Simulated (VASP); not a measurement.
Here is a VASP 6.6.1 calculation.

INCAR

```
SYSTEM = AlN
PREC = Accurate
ENCUT = 520
EDIFF = 1E-6
ISMEAR = 0
SIGMA = 0.05
LREAL = .False.
LASPH = .True.
NELM = 120
ALGO = Normal
ISIF = 2
LWAVE = .False.
LCHARG = .True.
LDIPOL = .True.
IDIPOL = 3
DIPOL = 0.5 0.5 0.372
GGA = PE
IVDW = 12
LELF = .True.
LVHAR = .True.
LVACPOTAV = .True.
NBANDS = 16
GGA_COMPAT = .False.
NELMDL = -8
```

KPOINTS

```
Automatic mesh
0
Gamma
  9 9 1
  0 0 0
```

POSCAR

```
AlN
1.0
    3.1210849907      0.0000000000      0.0000000000
   -1.5605424954      2.7029388893      0.0000000000
    0.0000000000      0.0000000000     17.5000000000
Al N
2 2
Direct
    0.3333333333      0.6666666667      0.2571428571
    0.7777777778      0.2222222222      0.4868571429
    0.6666666667      0.3333333333      0.2571428571
    0.4444444444      0.5555555556      0.4868571429
```

Potentials or basis: VASP PAW PBE potentials, release 64 (Al, N).

Launch:

```bash
$ cat potpaw_PBE.64/Al/POTCAR potpaw_PBE.64/N/POTCAR > POTCAR
$ mpirun -np 1 vasp_std > vasp.out
```

Question: Predict the dispersion energy per atom.

Answer: -0.123 eV.

Question: What does it give for the largest force?

Answer: 0.145 eV/Å.

Question: Predict the band gap on the k mesh.

Answer: 2.50 eV (least direct gap 3.25 eV).

Forces on the atoms (eV/Å):
```
Al   0.009 -0.005  0.144
Al  -0.009  0.005 -0.144
N    0.028 -0.016 -0.005
N   -0.028  0.016  0.005
```

Caveat: the cell differs from its parent crystal (layers slid over each other).

Cost: the PBE+D3(BJ) single point behind this (4 atoms in its input) needed 83 s on one MPI rank of Intel Xeon 8481C. The host was shared with other jobs.
